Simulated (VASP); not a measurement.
Here is a VASP 6.6.1 calculation.

The input POSCAR:

```
Sn
1.0
    0.0000000000      3.2840539893      3.2840539893
    3.2840539893      0.0000000000      3.2840539893
    3.2840539893      3.2840539893      0.0000000000
Sn
2
Direct
    0.5000000000      0.5000000000      0.5000000000
    0.7500000000      0.7500000000      0.7500000000
```

The input INCAR.step1:

```
SYSTEM = Sn
PREC = Accurate
ENCUT = 520
ISMEAR = 1
SIGMA = 0.1
LREAL = .FALSE.
LASPH = .TRUE.
NELM = 60
NBANDS = 21
GGA = PE
ALGO = Normal
EDIFF = 1E-4
LWAVE = .TRUE.
LCHARG = .FALSE.
```

INCAR.step2

```
SYSTEM = Sn
PREC = Accurate
ENCUT = 520
EDIFF = 1E-7
ISMEAR = 1
SIGMA = 0.1
LREAL = .FALSE.
LASPH = .TRUE.
NELM = 60
ALGO = Normal
ISIF = 2
LWAVE = .FALSE.
LCHARG = .FALSE.
METAGGA = R2SCAN
LMIXTAU = .TRUE.
NBANDS = 21
ISTART = 1
```

File KPOINTS:

```
Automatic mesh
0
G
  8 8 8
  0 0 0
```

Potentials or basis: VASP PAW PBE potentials, release 64 (Sn_d).

Launch:

```console
$ cat potpaw_PBE.64/Sn_d/POTCAR > POTCAR
$ cp INCAR.step1 INCAR
$ mpirun -np 1 vasp_std > vasp.out
$ cp INCAR.step2 INCAR
$ mpirun -np 1 vasp_std > vasp.out
```

(1) Predict the band gap on the k mesh.

(2) Estimate the pressure.

Answers

(1) zero (filled and empty bands touch).

(2) -0.1 GPa.

Caveat: the PAW data sets were made with another functional, which shifts forces and pressure a little; spin-orbit coupling is left out, which moves the levels of the heavy elements.

Time and hardware: the r2SCAN single point behind this (2 atoms in its input) needed 1.9 min of wall time on one MPI rank of Intel Xeon Platinum 8259CL (Skylake/Cascade Lake). The host was shared with other jobs.
